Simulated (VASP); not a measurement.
# SnO (R-3m) in VASP: a series of runs, part 2 of 2

VASP 6.6.1. Earlier steps stand in the parts before.

### 3 Single point, PBE (epitaxial 111 strain +2.4%)

The input, INCAR:

```
SYSTEM = SnO
PREC = Accurate
ENCUT = 600
EDIFF = 1E-6
ISMEAR = -1
SIGMA = 0.02
LREAL = .FALSE.
LASPH = .TRUE.
NELM = 120
ALGO = Normal
ISIF = 2
LWAVE = .FALSE.
LCHARG = .FALSE.
GGA = PE
NBANDS = 17
GGA_COMPAT = .FALSE.
```

The input, KPOINTS:

```
regular mesh
0
G
  8 8 8
  0 0 0
```

The input, POSCAR:

```
SnO
1.0
    3.1009230011     -0.0772758843     -0.0772758843
   -0.0772758843      3.1009230011     -0.0772758843
   -0.0772758843     -0.0772758843      3.1009230011
Sn O
1 1
Direct
    0.0000000000      0.0000000000      0.0000000000
    0.5000000000      0.5000000000      0.5000000000
```

Potentials or basis: VASP PAW PBE potentials, release 64 (Sn_d, O).

Started as:

```sh
cat potpaw_PBE.64/Sn_d/POTCAR potpaw_PBE.64/O/POTCAR > POTCAR
mpirun -np 1 vasp_std > vasp.out
```

OUTCAR:

```text
SYSTEM = SnO
   PREC = Accurate
   ENCUT = 600
   EDIFF = 1E-6
   ISMEAR = -1
   LREAL = .FALSE.
   LASPH = .TRUE.
   NELM = 120
   ISIF = 2
   GGA = PE

 ion  position               nearest neighbor table
   1  0.000  0.000  0.000-   2 2.55   2 2.55   2 2.73   2 2.73   2 2.73   2 2.73   2 2.73   2 2.73

   2  0.500  0.500  0.500-   1 2.55   1 2.55   1 2.73   1 2.73   1 2.73   1 2.73   1 2.73   1 2.73

  LATTYP: Found a trigonal (rhomboedric) cell.
 ALAT       =     3.1028481406
 COS(alpha) =    -0.0491584921

  Lattice vectors:

 A1 = (   3.1009230011,  -0.0772758843,  -0.0772758843)
 A2 = (  -0.0772758843,   3.1009230011,  -0.0772758843)
 A3 = (  -0.0772758843,  -0.0772758843,   3.1009230011)

Analysis of symmetry for initial positions (statically):
=====================================================================
 Subroutine PRICEL returns:
 Original cell was already a primitive cell.

 Routine SETGRP: Setting up the symmetry group for a
 trigonal (rhombohedral) supercell.

 Subroutine GETGRP returns: Found 12 space group operations
 (whereof 12 operations were pure point group operations)
 out of a pool of 12 trial point group operations.

[... 161 lines left out ...]

 E-fermi :   8.5731     XC(G=0): -11.4281

 val. band max:        8.5406391336   @ k =   0.5000   0.1250   0.0000
 cond. band min:       8.6940133094   @ k =   0.5000   0.1250   0.0000
 fundamental gap:      0.1533741758
 Fermi energy:         8.5731059119

 k-point     1 :       0.0000    0.0000    0.0000
  band No.  band energies     occupation
      1     -13.2690      2.00000
      2     -13.2690      2.00000
      3     -12.9008      2.00000
      4     -12.9008      2.00000
      5     -12.8777      2.00000
      6      -9.6865      2.00000
[... 457 lines left out ...]
      4     -12.9909      2.00000
      5     -12.9084      2.00000
      6      -8.8769      2.00000
[... 9 lines left out ...]
     16      23.4885      0.00000
     17      25.7332      0.00000

 [... further k-points ...]

------------------------ aborting loop because EDIFF is reached ----------------------------------------

  FORCE on cell =-STRESS in cart. coord.  units (eV):
  Direction    XX          YY          ZZ          XY          YZ          ZX
  --------------------------------------------------------------------------------------
  -------------------------------------------------------------------------------------
  Total        0.7125002      0.7125002      0.7125002     -0.0314305     -0.0314305     -0.0314305
  in kB       38.3571182     38.3571182     38.3571182     -1.6920450     -1.6920450     -1.6920450
  external PRESSURE =      38.3571182 kB  Pullay stress =       0.0000000 kB

 VOLUME and BASIS-vectors are now :
 -----------------------------------------------------------------------------
  energy-cutoff  :      600.00
  volume of cell :       29.76
      direct lattice vectors                 reciprocal lattice vectors
     3.100923001 -0.077275884 -0.077275884     0.322895928  0.008252308  0.008252308
    -0.077275884  3.100923001 -0.077275884     0.008252308  0.322895928  0.008252308
    -0.077275884 -0.077275884  3.100923001     0.008252308  0.008252308  0.322895928

 POSITION                                       TOTAL-FORCE (eV/Angst)
 -----------------------------------------------------------------------------------
      0.00000      0.00000      0.00000         0.000000      0.000000      0.000000
      1.47319      1.47319      1.47319        -0.000000     -0.000000      0.000000
 -----------------------------------------------------------------------------------
    total drift:                               -0.000000      0.000000      0.000000

  FREE ENERGIE OF THE ION-ELECTRON SYSTEM (eV)
  ---------------------------------------------------
  free  energy   TOTEN  =        -9.8295580120 eV

  energy  without entropy=       -9.8290997477  energy(sigma->0) =       -9.82932888
```

OSZICAR:

```text
N       E                     dE             d eps       ncg     rms          rms(c)
DAV:   1     0.154693526851E+03    0.15469E+03   -0.11300E+04  2310   0.200E+03
DAV:   2     0.189964434509E+01   -0.15279E+03   -0.14551E+03  2515   0.418E+02
DAV:   3    -0.114571443393E+02   -0.13357E+02   -0.13262E+02  2465   0.107E+02
DAV:   4    -0.117343057695E+02   -0.27716E+00   -0.27698E+00  2673   0.157E+01
DAV:   5    -0.117405430925E+02   -0.62373E-02   -0.62369E-02  2692   0.233E+00    0.806E+00
DAV:   6    -0.101253885763E+02    0.16152E+01   -0.10996E+01  2704   0.428E+01    0.501E+00
DAV:   7    -0.985674292378E+01    0.26865E+00   -0.17005E+00  2656   0.784E+00    0.131E+00
DAV:   8    -0.982954639128E+01    0.27197E-01   -0.15023E-01  2634   0.326E+00    0.178E-01
DAV:   9    -0.982950123709E+01    0.45154E-04   -0.42786E-03  2808   0.655E-01    0.881E-02
DAV:  10    -0.982959346000E+01   -0.92223E-04   -0.48591E-04  2934   0.342E-01    0.324E-02
DAV:  11    -0.982956437864E+01    0.29081E-04   -0.15705E-04  2835   0.186E-01    0.193E-02
DAV:  12    -0.982955790984E+01    0.64688E-05   -0.17067E-05  2698   0.383E-02    0.272E-03
DAV:  13    -0.982955801198E+01   -0.10214E-06   -0.13225E-06  1402   0.982E-03
   1 F= -.98295580E+01 E0= -.98293289E+01  d E =-.458264E-03
```

stdout:

```text
POSCAR found type information on POSCAR SnO
 POSCAR found :  2 types and       2 ions
 scaLAPACK will be used
 LDA part: xc-table for (Slater+PW92), standard interpolation
 POSCAR, INCAR and KPOINTS ok, starting setup
 FFT: planning ... GRIDC
 FFT: planning ... GRID_SOFT
 FFT: planning ... GRID
 WAVECAR not read
 entering main loop
```

Run time: 34 s. Hardware: 1 thread of Intel Xeon (Emerald Rapids), shared host; peak memory 0.18 GiB.

What came out:

| Item | Value |
| --- | --- |
| Free energy | -9.8296 eV |
| Pressure | 3.8 GPa |
| Band gap on the k mesh | zero (bands 10 and 11 overlap by 0.39 eV) |

Caveat: the cell differs from its parent crystal (epitaxial 111 strain +2.4%); the cell stands under pressure; the structure was generated, so it needn't be the stable form of SnO; semilocal functionals underestimate gaps, and a narrow one can read as zero; spin-orbit coupling is left out, which moves the levels of the heavy elements.

The gap in the log of VASP goes by the Fermi energy; the results here count the filled bands.